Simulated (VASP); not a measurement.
# MoS2 in VASP: single point with PBEsol+D4

Aim: the single point of MoS2 with PBEsol+D4.

Everything below comes from runs of VASP 6.6.1. Logs are shortened: lines on timing, memory, paths and dates and some standing lists are left out, and cuts for length are marked.

## Step 1: The cell of the first run

The cell holds a slab with vacuum, 3 atoms: a = 3.178 Å, b = 3.178 Å, c = 25.111 Å, α = 90.00°, β = 90.00°, γ = 120.00°.

## Step 2: Single point, PBEsol+D4

The input, INCAR:

```
SYSTEM = MoS2
PREC = Accurate
ENCUT = 400
EDIFF = 1E-6
ISMEAR = 0
SIGMA = 0.04
LREAL = .False.
LASPH = .True.
NELM = 120
ALGO = Normal
ISIF = 2
LWAVE = .False.
LCHARG = .False.
LDIPOL = .True.
IDIPOL = 3
DIPOL = 0.5 0.5 0.612
GGA = PS
IVDW = 13
NBANDS = 20
GGA_COMPAT = .False.
NELMDL = -8
```

The input, KPOINTS:

```
regular mesh
0
Gamma
  12 12 1
  0 0 0
```

The input, POSCAR:

```
MoS2
1.0
    1.5891555734      2.7524981942      0.0000000000
   -3.1783111468      0.0000000000      0.0000000000
    0.0000000000      0.0000000000     25.1112758847
S Mo
2 1
Direct
    0.6666666667      0.3333333333      0.5476183799
    0.6666666667      0.3333333333      0.6744119898
    0.3333333333      0.6666666667      0.6140093186
```

Potentials or basis: VASP PAW PBE potentials, release 64 (S, Mo_sv).

On the command line:

```sh
> cat potpaw_PBE.64/S/POTCAR potpaw_PBE.64/Mo_sv/POTCAR > POTCAR
> mpirun -np 1 vasp_std > vasp.out
```

OUTCAR:

```text
SYSTEM = MoS2
   PREC = Accurate
   ENCUT = 400
   EDIFF = 1E-6
   ISMEAR = 0
   LREAL = .False.
   LASPH = .True.
   NELM = 120
   ISIF = 2
   GGA = PS
   IVDW = 13
   NELMDL = -8

 ion  position               nearest neighbor table
   1  0.667  0.333  0.548-   3 2.48   3 2.48   3 2.48
   2  0.667  0.333  0.674-   3 2.38   3 2.38   3 2.38
   3  0.333  0.667  0.614-   2 2.38   2 2.38   2 2.38   1 2.48   1 2.48   1 2.48

  LATTYP: Found a hexagonal cell.
 ALAT       =     3.1783111467
 C/A-ratio  =     7.9008236530

  Lattice vectors:

 A1 = (   1.5891555734,   2.7524981942,   0.0000000000)
 A2 = (  -3.1783111468,   0.0000000000,   0.0000000000)
 A3 = (   0.0000000000,   0.0000000000,  25.1112758847)

Analysis of symmetry for initial positions (statically):
=====================================================================
 Subroutine PRICEL returns:
 Original cell was already a primitive cell.

 Routine SETGRP: Setting up the symmetry group for a
 hexagonal supercell.

 Subroutine GETGRP returns: Found  6 space group operations
 (whereof  6 operations were pure point group operations)
 out of a pool of 24 trial point group operations.

The static configuration has the point symmetry C_3v.

Analysis of symmetry for dynamics (positions and initial velocities):
=====================================================================
 Subroutine PRICEL returns:
 Original cell was already a primitive cell.

 Routine SETGRP: Setting up the symmetry group for a
 hexagonal supercell.

 Subroutine GETGRP returns: Found  6 space group operations
 (whereof  6 operations were pure point group operations)
 out of a pool of 24 trial point group operations.

The dynamic configuration has the point symmetry C_3v.

 Subroutine INISYM returns: Found  6 space group operations
 (whereof  6 operations are pure point group operations),
 and found     1 'primitive' translations

----------------------------------------------------------------------------------------

                                     Primitive cell

  volume of cell :     219.6809

  direct lattice vectors                    reciprocal lattice vectors
     1.589155573  2.752498194  0.000000000     0.000000000  0.363306324  0.000000000
    -3.178311147  0.000000000  0.000000000    -0.314632506  0.181653162  0.000000000
     0.000000000  0.000000000 25.111275885     0.000000000  0.000000000  0.039822748

  length of vectors
     3.178311147  3.178311147 25.111275885     0.363306324  0.363306324  0.039822748

  position of ions in fractional coordinates (direct lattice)
     0.666666667  0.333333333  0.547618380
     0.666666667  0.333333333  0.674411990
     0.333333333  0.666666667  0.614009319

  ion indices of the primitive-cell ions
   primitive index   ion index
                 1           1
                 2           2
                 3           3

----------------------------------------------------------------------------------------

 KPOINTS: regular mesh

Automatic generation of k-mesh.
 Grid dimensions read from file:
 generate k-points for:   12   12    1

 Generating k-lattice:

  Cartesian coordinates                     Fractional coordinates (reciprocal lattice)
     0.000000000  0.030275527  0.000000000     0.083333333  0.000000000  0.000000000
    -0.026219375  0.015137763  0.000000000     0.000000000  0.083333333  0.000000000
     0.000000000  0.000000000  0.039822748     0.000000000  0.000000000  1.000000000

  Length of vectors
     0.030275527  0.030275527  0.039822748

  Shift w.r.t. Gamma in fractional coordinates (k-lattice)
     0.000000000  0.000000000  0.000000000

 Subroutine IBZKPT returns following result:
 ===========================================

 Found     19 irreducible k-points:

 Following reciprocal coordinates:
            Coordinates               Weight
  0.000000  0.000000  0.000000      1.000000
  0.083333  0.000000  0.000000      6.000000
  0.166667  0.000000  0.000000      6.000000
  0.250000  0.000000  0.000000      6.000000
  0.333333  0.000000  0.000000      6.000000
  0.416667  0.000000  0.000000      6.000000
[... 11 lines left out ...]
  0.333333  0.250000  0.000000     12.000000
  0.333333  0.333333  0.000000      2.000000
   k-points           NKPTS =     19   k-points in BZ     NKDIM =     19   number of bands    NBANDS=     20
   number of dos      NEDOS =    301   number of ions     NIONS =      3
   total plane-waves  NPLWV =  96768
   dimension x,y,z NGX =    24 NGY =   24 NGZ =  168
   dimension x,y,z NGXF=    48 NGYF=   48 NGZF=  336
   ions per type =               2   1
   NGX,Y,Z   is equivalent  to a cutoff of  12.55, 12.55, 11.12 a.u.
   NGXF,Y,Z  is equivalent  to a cutoff of  25.11, 25.11, 22.24 a.u.
 SYSTEM =  MoS2
   PREC   = accura    normal or accurate (medium, high low for compatibility)
   ISTART =      0    job   : 0-new  1-cont  2-samecut
   ICHARG =      2    charge: 1-file 2-atom 10-const
   ISPIN  =      1    spin polarized calculation?
   LNONCOLLINEAR =      F non collinear calculations
   LSORBIT =      F    spin-orbit coupling
   LASPH  =      T    aspherical Exc in radial PAW
   ENCUT  =  400.0 eV  29.40 Ry    5.42 a.u.   5.18  5.18 40.95*2*pi/ulx,y,z
   NELM   =    120;   NELMIN=  2; NELMDL= -8     # of ELM steps
   EDIFF  = 0.1E-05   stopping-criterion for ELM
   LREAL  =      F    real-space projection
   EDIFFG = 0.1E-04   stopping-criterion for IOM
   NSW    =      0    number of steps for IOM
   IBRION =     -1    ionic relax: 0-MD 1-quasi-New 2-CG
   NFREE  =      0    steps in history (QN), initial steepest desc. (CG)
   ISIF   =      2    stress and relaxation
   ISYM   =      2    0-nonsym 1-usesym 2-fastsym
   POTIM  = 0.5000    time-step for ionic-motion
   TEBEG  =    0.0;   TEEND  =   0.0 temperature during run
   PSTRESS=    0.0 pullay stress
   NELECT =      26.0000    total number of electrons
   NUPDOWN=      -1.0000    fix difference up-down
   EMIN   =  10.00;   EMAX   =-10.00  energy-range for DOS
   EFERMI =   0.00;   METHOD = LEGACY
   ISMEAR =     0;   SIGMA  =   0.04  broadening in eV -4-tet -1-fermi 0-gaus
   EFERMI_NEDOS =   21; number of points for ismear=-14 and -15
   IALGO  =     38    algorithm
   IMIX   =      4    mixing-type and parameters
     AMIX     =   0.40;   BMIX     =  1.00
     AMIX_MAG =   1.60;   BMIX_MAG =  1.00
  volume/ion in A,a.u.               =      73.23       494.16
  Fermi-wavevector in a.u.,A,eV,Ry     =   0.803776  1.518917  8.790130  0.646056
  Thomas-Fermi vector in A             =   1.911708
   LORBIT       =      0    0 simple, 1 ext, 2 COOP (PROOUT), +10 PAW based schemes
   GGA     = PS    functional components
   LHFCALC =     F    Hartree Fock is set to
   AEXX    =    0.0000 exact exchange contribution
   IVDW    =    13    specifies the selected vdW correction
   LEPSILON=     F    determine dielectric tensor
   LRPA    =     F    only Hartree local field effects (RPA)
 non-spin polarized calculation
 Gauss-broadening in eV      SIGMA  =   0.04
  energy-cutoff  :      400.00
  volume of cell :      219.68
 maximum number of plane-waves:      4018
 NGX is ok and might be reduce to    24
   NGX = 11   NGY = 11   NGZ = 81

 dipolmoment           0.000000      0.000000     -0.004767 electrons x Angstroem

 number of electron      26.0000000 magnetization

 dipolmoment           0.000000      0.000000      0.004435 electrons x Angstroem

 Free energy of the ion-electron system (eV)
  ---------------------------------------------------
  ext. energy  EPLUGINS =         0.00000000
  ---------------------------------------------------
  free energy    TOTEN  =       -23.29301977 eV

  energy without entropy =      -23.29301977  energy(sigma->0) =      -23.29301977

 E-fermi :  -2.5392     XC(G=0):  -3.0881

 val. band max:       -2.8496195557   @ k =   0.3333   0.3333   0.0000
 cond. band min:      -1.1038805892   @ k =   0.3333   0.3333   0.0000
 fundamental gap:      1.7457389666
 Fermi energy:        -2.5391924683

 k-point     1 :       0.0000    0.0000    0.0000
  band No.  band energies     occupation
      1     -63.6022      2.00000
      2     -37.7785      2.00000
      3     -37.5537      2.00000
      4     -37.5537      2.00000
      5     -16.8296      2.00000
      6     -15.5974      2.00000
[... 12 lines left out ...]
     19       2.8364      0.00000
     20       3.1988      0.00000

 k-point     2 :       0.0833    0.0000    0.0000
  band No.  band energies     occupation
      1     -63.5997      2.00000
      2     -37.7736      2.00000
      3     -37.5794      2.00000
      4     -37.5595      2.00000
      5     -16.7270      2.00000
      6     -15.5509      2.00000
[... 12 lines left out ...]
     19       2.9768      0.00000
     20       3.3829      0.00000

 k-point     3 :       0.1667    0.0000    0.0000
  band No.  band energies     occupation
      1     -63.5927      2.00000
      2     -37.7601      2.00000
      3     -37.6493      2.00000
      4     -37.5755      2.00000
      5     -16.4356      2.00000
      6     -15.4182      2.00000
[... 12 lines left out ...]
     19       3.3757      0.00000
     20       3.8111      0.00000

 k-point     4 :       0.2500    0.0000    0.0000
  band No.  band energies     occupation
      1     -63.5832      2.00000
      2     -37.7474      2.00000
      3     -37.7380      2.00000
      4     -37.5975      2.00000
      5     -16.0052      2.00000
      6     -15.2201      2.00000
[... 314 lines left out ...]
 k-point    18 :       0.3333    0.2500    0.0000
  band No.  band energies     occupation
      1     -63.5605      2.00000
      2     -37.8642      2.00000
      3     -37.7500      2.00000
      4     -37.6971      2.00000
      5     -14.8478      2.00000
      6     -14.5369      2.00000
[... 12 lines left out ...]
     19       5.3073      0.00000
     20       6.4663      0.00000

 k-point    19 :       0.3333    0.3333    0.0000
  band No.  band energies     occupation
      1     -63.5593      2.00000
      2     -37.8352      2.00000
      3     -37.7945      2.00000
      4     -37.6946      2.00000
      5     -14.7862      2.00000
      6     -14.4743      2.00000
[... 12 lines left out ...]
     19       4.6366      0.00000
     20       6.7807      0.00000

------------------------ aborting loop because EDIFF is reached ----------------------------------------

 vacuum level on the upper side and lower side of the slab       (xc-potential included)         0.037        -0.053

  DFT-D4 for vdW energy calculation

  Edisp (eV):   -0.49434

  FORCE on cell =-STRESS in cart. coord.  units (eV):
  Direction    XX          YY          ZZ          XY          YZ          ZX
  --------------------------------------------------------------------------------------
  -------------------------------------------------------------------------------------
  Total      -2.38171    -2.38171    -2.77948     0.00000     0.00000     0.00000
  in kB     -17.37027   -17.37027   -20.27134     0.00000     0.00000     0.00000
  external pressure =      -18.34 kB  Pullay stress =        0.00 kB

 VOLUME and BASIS-vectors are now :
 -----------------------------------------------------------------------------
  energy-cutoff  :      400.00
  volume of cell :      219.68
      direct lattice vectors                 reciprocal lattice vectors
     1.589155573  2.752498194  0.000000000     0.000000000  0.363306324  0.000000000
    -3.178311147  0.000000000  0.000000000    -0.314632506  0.181653162  0.000000000
     0.000000000  0.000000000 25.111275885     0.000000000  0.000000000  0.039822748

 POSITION                                       TOTAL-FORCE (eV/Angst)
 -----------------------------------------------------------------------------------
      0.00000      1.83500     13.75140         0.000000     -0.000000      1.824308
      0.00000      1.83500     16.93535         0.000000      0.000000      0.241263
     -1.58916      0.91750     15.41856        -0.000000      0.000000     -2.065570
 -----------------------------------------------------------------------------------
    total drift:                                0.000000      0.000000      0.000071

  FREE ENERGIE OF THE ION-ELECTRON SYSTEM (eV)
  ---------------------------------------------------
  free  energy   TOTEN  =       -23.7873569744 eV

  energy  without entropy=      -23.7873569744  energy(sigma->0) =      -23.78735697

 vacuum level on the upper side and lower side of the slab         3.132         3.040
```

It took 64 s on 1 thread of Intel Xeon 8481C, shared host; peak memory 0.29 GiB.

Results:

```yaml
Free_energy: -23.7874 eV
Largest_force: 2.066 eV/Å
Band_gap_on_the_k_mesh: 1.75 eV
Dispersion_energy_per_atom: -0.165 eV
```

Forces on the atoms (eV/Å):
```
S    0.000  0.000  1.824
S    0.000  0.000  0.241
Mo   0.000  0.000 -2.066
```

Levels at points of the mesh, in eV from the valence-band top:
| k point | band 11 | band 12 | band 13 | band 14 | band 15 | band 16 |
| --- | --- | --- | --- | --- | --- | --- |
| (0.00, 0.00, 0.00) | -1.28 | -1.28 | -0.02 | 2.63 | 2.63 | 3.14 |
| (0.50, 0.00, 0.00) | -1.93 | -0.82 | -0.61 | 2.29 | 2.75 | 3.77 |

Caveat: the PAW data sets were made with another functional, which shifts forces and pressure a little.
